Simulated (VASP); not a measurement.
# CsCaH3 in VASP: further runs, part 2 of 2

VASP 6.6.1. Earlier steps stand in the parts before.

### Step 3. Single point, LDA

INCAR

```
SYSTEM = CsCaH3
PREC = Accurate
ENCUT = 500
EDIFF = 1E-6
ISMEAR = -1
SIGMA = 0.02
LREAL = .False.
LASPH = .True.
NELM = 120
ALGO = Normal
ISIF = 2
LWAVE = .False.
LCHARG = .False.
GGA = CA
NBANDS = 19
GGA_COMPAT = .False.
```

KPOINTS

```
Automatic mesh
0
Gamma
  4 4 4
  0 0 0
```

POSCAR

```
CsCaH3
1.0
    4.6211860000      0.0000000000      0.0000000000
    0.0000000000      4.6211860000      0.0000000000
    0.0000000000      0.0000000000      4.6211860000
Cs Ca H
1 1 3
Direct
    0.0000000000      0.0000000000      0.0000000000
    0.5000000000      0.5000000000      0.5000000000
    0.5000000000      0.0000000000      0.5000000000
    0.0000000000      0.5000000000      0.5000000000
    0.5000000000      0.5000000000      0.0000000000
```

Potentials or basis: VASP PAW LDA potentials, release 64 (Cs_sv, Ca_sv, H).

Command:

```console
$ cat potpaw_LDA.64/Cs_sv/POTCAR potpaw_LDA.64/Ca_sv/POTCAR potpaw_LDA.64/H/POTCAR > POTCAR
$ mpirun -np 1 vasp_std > vasp.out
```

OUTCAR:

```text
SYSTEM = CsCaH3
   PREC = Accurate
   ENCUT = 500
   EDIFF = 1E-6
   ISMEAR = -1
   LREAL = .False.
   LASPH = .True.
   NELM = 120
   ISIF = 2
   GGA = CA

 ion  position               nearest neighbor table
   1  0.000  0.000  0.000-
   2  0.500  0.500  0.500-
   3  0.500  0.000  0.500-
   4  0.000  0.500  0.500-
   5  0.500  0.500  0.000-

  LATTYP: Found a simple cubic cell.
 ALAT       =     4.6211860000

  Lattice vectors:

 A1 = (   4.6211860000,   0.0000000000,   0.0000000000)
 A2 = (   0.0000000000,   4.6211860000,   0.0000000000)
 A3 = (   0.0000000000,   0.0000000000,   4.6211860000)

Analysis of symmetry for initial positions (statically):
=====================================================================
 Subroutine PRICEL returns:
 Original cell was already a primitive cell.

 Routine SETGRP: Setting up the symmetry group for a
 simple cubic supercell.

 Subroutine GETGRP returns: Found 48 space group operations
[... 152 lines left out ...]
  free energy    TOTEN  =       -15.88664097 eV

  energy without entropy =      -15.88664097  energy(sigma->0) =      -15.88664097

 E-fermi :  -0.0838     XC(G=0):  -8.3896

 val. band max:       -0.5222620330   @ k =   0.5000   0.5000   0.0000
 cond. band min:       2.2712100282   @ k =   0.5000   0.5000   0.0000
 fundamental gap:      2.7934720612
 Fermi energy:        -0.0837600813

 k-point     1 :       0.0000    0.0000    0.0000
  band No.  band energies     occupation
      1     -39.0749      2.00000
      2     -20.6665      2.00000
      3     -20.3819      2.00000
      4     -20.3819      2.00000
      5     -20.3819      2.00000
      6      -7.3919      2.00000
[... 197 lines left out ...]
      6      -7.6931      2.00000
[... 11 lines left out ...]
     18       8.0977      0.00000
     19       8.0977      0.00000

------------------------ aborting loop because EDIFF is reached ----------------------------------------

  FORCE on cell =-STRESS in cart. coord.  units (eV):
  Direction    XX          YY          ZZ          XY          YZ          ZX
  --------------------------------------------------------------------------------------
  -------------------------------------------------------------------------------------
  Total       -1.4389162     -1.4389162     -1.4389162     -0.0000000      0.0000000     -0.0000000
  in kB      -23.3606935    -23.3606935    -23.3606935     -0.0000000      0.0000000     -0.0000000
  external PRESSURE =     -23.3606935 kB  Pullay stress =       0.0000000 kB

 VOLUME and BASIS-vectors are now :
 -----------------------------------------------------------------------------
  energy-cutoff  :      500.00
  volume of cell :       98.69
      direct lattice vectors                 reciprocal lattice vectors
     4.621186000  0.000000000  0.000000000     0.216394666  0.000000000  0.000000000
     0.000000000  4.621186000  0.000000000     0.000000000  0.216394666  0.000000000
     0.000000000  0.000000000  4.621186000     0.000000000  0.000000000  0.216394666

 POSITION                                       TOTAL-FORCE (eV/Angst)
 -----------------------------------------------------------------------------------
      0.00000      0.00000      0.00000         0.000000      0.000000      0.000000
      2.31059      2.31059      2.31059         0.000000      0.000000      0.000000
      2.31059      0.00000      2.31059         0.000000      0.000000      0.000000
      0.00000      2.31059      2.31059         0.000000      0.000000      0.000000
      2.31059      2.31059      0.00000         0.000000      0.000000      0.000000
 -----------------------------------------------------------------------------------
    total drift:                                0.000000      0.000000      0.000000

  FREE ENERGIE OF THE ION-ELECTRON SYSTEM (eV)
  ---------------------------------------------------
  free  energy   TOTEN  =       -15.8866409674 eV

  energy  without entropy=      -15.8866409674  energy(sigma->0) =      -15.88664097
```

stdout:

```text
POSCAR found type information on POSCAR CsCaH
 POSCAR found :  3 types and       5 ions
 scaLAPACK will be used
 LDA part: xc-table for (Slater(with rela. corr.)+CA(PZ))
 , standard interpolation
 POSCAR, INCAR and KPOINTS ok, starting setup
 FFT: planning ... GRIDC
 FFT: planning ... GRID_SOFT
 FFT: planning ... GRID
 WAVECAR not read
 entering main loop
```

Run time: 22 s. Hardware: 1 thread of Intel Xeon (Emerald Rapids), shared host; peak memory 0.18 GiB.

What came out:

* Free energy: -15.8866 eV
* Pressure: -2.3 GPa
* Band gap on the k mesh: 2.79 eV

Caveat: spin-orbit coupling is left out, which moves the levels of the heavy elements. A k mesh can miss the band edges.

### Step 4. Single point, LDA

INCAR

```
SYSTEM = CsCaH3
  ALGO = Normal
  EDIFF = 1E-6
  ENCUT = 500
  GGA = CA
  GGA_COMPAT = .False.
  ISIF = 2
  ISMEAR = -1
  LASPH = .True.
  LCHARG = .False.
  LREAL = .False.
  LWAVE = .False.
  NBANDS = 19
  NELM = 120
  PREC = Accurate
  SIGMA = 0.02
```

KPOINTS

```
k-points
0
Gamma
  4 4 4
  0 0 0
```

POSCAR, as its differences from that of step 3:

```diff
@@ -2,5 +2,5 @@
 1.0
-    4.6211860000      0.0000000000      0.0000000000
-    0.0000000000      4.6211860000      0.0000000000
-    0.0000000000      0.0000000000      4.6211860000
+    4.6211860000     -0.0308079067     -0.0308079067
+   -0.0308079067      4.6211860000     -0.0308079067
+   -0.0308079067     -0.0308079067      4.6211860000
 Cs Ca H
```

Command:

```console
$ cat potpaw_LDA.64/Cs_sv/POTCAR potpaw_LDA.64/Ca_sv/POTCAR potpaw_LDA.64/H/POTCAR > POTCAR
$ mpirun -np 1 vasp_std > vasp.out
```

Wall time 26 s (1 thread of Intel Xeon (Emerald Rapids), shared host); peak memory 0.18 GiB.

The run converged. Its results:

```yaml
Free_energy: -15.8837 eV
Pressure: -2.3 GPa
Band_gap_on_the_k_mesh: 2.76 eV
```

Stress tensor (GPa, compression positive):
```
-2.33  0.25  0.25
 0.25 -2.33  0.25
 0.25  0.25 -2.33
```

Levels at points of the mesh, in eV from the valence-band top:
| k point | band 7 | band 8 | band 9 | band 10 | band 11 | band 12 | band 13 | band 14 | band 15 | band 16 |
| --- | --- | --- | --- | --- | --- | --- | --- | --- | --- | --- |
| (0.00, 0.00, 0.00) | -6.89 | -6.89 | -2.84 | -0.71 | -0.71 | 5.25 | 5.35 | 5.35 | 6.27 | 6.27 |
| (0.50, 0.00, 0.00) | -6.87 | -6.86 | -1.27 | -0.92 | -0.43 | 4.64 | 5.11 | 5.13 | 5.33 | 5.36 |
| (0.50, 0.50, 0.00) | -7.29 | -6.82 | -1.54 | -0.06 | 0.00 | 2.76 | 4.18 | 4.19 | 5.00 | 5.78 |
| (0.50, 0.50, 0.50) | -7.20 | -7.20 | -0.67 | -0.67 | -0.58 | 4.39 | 4.39 | 4.48 | 4.78 | 5.82 |

Caveat: spin-orbit coupling is left out, which moves the levels of the heavy elements. A k mesh can miss the band edges.

### Step 5. Single point, LDA

INCAR

```
ALGO = Normal
EDIFF = 1E-6
ENCUT = 500
GGA = CA
GGA_COMPAT = False
ISIF = 2
ISMEAR = -1
LASPH = True
LCHARG = True
LELF = True
LREAL = False
LVHAR = True
LWAVE = False
NBANDS = 19
NELM = 120
PREC = Accurate
SIGMA = 0.02
```

KPOINTS

```
k-points
0
Gamma
  4 4 4
```

POSCAR, as its differences from that of step 4:

```diff
@@ -2,5 +2,5 @@
 1.0
-    4.6211860000     -0.0308079067     -0.0308079067
-   -0.0308079067      4.6211860000     -0.0308079067
-   -0.0308079067     -0.0308079067      4.6211860000
+    4.6211860000      0.0154039533      0.0154039533
+    0.0154039533      4.6211860000      0.0154039533
+    0.0154039533      0.0154039533      4.6211860000
 Cs Ca H
```

Potentials or basis: VASP PAW LDA potentials, release 64 (Cs_sv, Ca_sv, H).

Command:

```console
$ cat potpaw_LDA.64/Cs_sv/POTCAR potpaw_LDA.64/Ca_sv/POTCAR potpaw_LDA.64/H/POTCAR > POTCAR
$ mpirun -np 1 vasp_std > vasp.out
```

OUTCAR:

```text
EDIFF = 1E-6
   ENCUT = 500
   GGA = CA
   ISIF = 2
   ISMEAR = -1
   LASPH = True
   LREAL = False
   NELM = 120
   PREC = Accurate

 ion  position               nearest neighbor table
   1  0.000  0.000  0.000-
   2  0.500  0.500  0.500-
   3  0.500  0.000  0.500-
   4  0.000  0.500  0.500-
   5  0.500  0.500  0.000-
[... 473 lines left out ...]

  FORCE on cell =-STRESS in cart. coord.  units (eV):
  Direction    XX          YY          ZZ          XY          YZ          ZX
  --------------------------------------------------------------------------------------
  -------------------------------------------------------------------------------------
  Total       -1.4385213     -1.4385213     -1.4385213     -0.0758639     -0.0758639     -0.0758639
  in kB      -23.3550597    -23.3550597    -23.3550597     -1.2316852     -1.2316852     -1.2316852
  external PRESSURE =     -23.3550597 kB  Pullay stress =       0.0000000 kB

 VOLUME and BASIS-vectors are now :
 -----------------------------------------------------------------------------
  energy-cutoff  :      500.00
  volume of cell :       98.68
      direct lattice vectors                 reciprocal lattice vectors
     4.621186000  0.015403953  0.015403953     0.216399459 -0.000718935 -0.000718935
     0.015403953  4.621186000  0.015403953    -0.000718935  0.216399459 -0.000718935
     0.015403953  0.015403953  4.621186000    -0.000718935 -0.000718935  0.216399459

 POSITION                                       TOTAL-FORCE (eV/Angst)
 -----------------------------------------------------------------------------------
      0.00000      0.00000      0.00000         0.000000     -0.000000     -0.000000
      2.32600      2.32600      2.32600        -0.000000      0.000000     -0.000000
      2.31829      0.01540      2.31829         0.000000     -0.000000     -0.000000
      0.01540      2.31829      2.31829         0.000000      0.000000      0.000000
      2.31829      2.31829      0.01540         0.000000     -0.000000     -0.000000
 -----------------------------------------------------------------------------------
    total drift:                                0.000000      0.000000      0.000000

  FREE ENERGIE OF THE ION-ELECTRON SYSTEM (eV)
  ---------------------------------------------------
  free  energy   TOTEN  =       -15.8858809842 eV

  energy  without entropy=      -15.8858809842  energy(sigma->0) =      -15.88588098
```

stdout:

```text
POSCAR found type information on POSCAR CsCaH
 POSCAR found :  3 types and       5 ions
 scaLAPACK will be used
 LDA part: xc-table for (Slater(with rela. corr.)+CA(PZ))
 , standard interpolation
 POSCAR, INCAR and KPOINTS ok, starting setup
 FFT: planning ... GRIDC
 FFT: planning ... GRID_SOFT
 FFT: planning ... GRID
 WAVECAR not read
 entering main loop
```

Wall time 23 s (1 thread of Intel Xeon 8481C, shared host); peak memory 0.18 GiB.

Results:

| Item | Value |
| --- | --- |
| Free energy | -15.8859 eV |
| Pressure | -2.3 GPa |
| Band gap on the k mesh | 2.78 eV |

Caveat: spin-orbit coupling is left out, which moves the levels of the heavy elements.

### Step 6. The runs side by side

```tsv
cell	gap on the mesh (eV)	pressure (GPa)
a = 4.622 Å, angles 88.8°, 5 atoms	2.75	-2.3
a = 4.621 Å, 5 atoms	2.79	-2.3
a = 4.621 Å, angles 90.8°, 5 atoms	2.76	-2.3
a = 4.621 Å, angles 89.6°, 5 atoms	2.78	-2.3
```

Alike in all rows: task single point; level LDA; potentials or basis VASP PAW LDA potentials, release 64 (Cs_sv, Ca_sv, H); no spin polarisation; k mesh 4 × 4 × 4; cutoff (eV) 500; smearing fermi-dirac 0.02 eV.

Caveats: spin-orbit coupling is left out, which moves the levels of the heavy elements.

Total energies depend on the potentials used, so only differences within one code and one set of settings carry meaning.
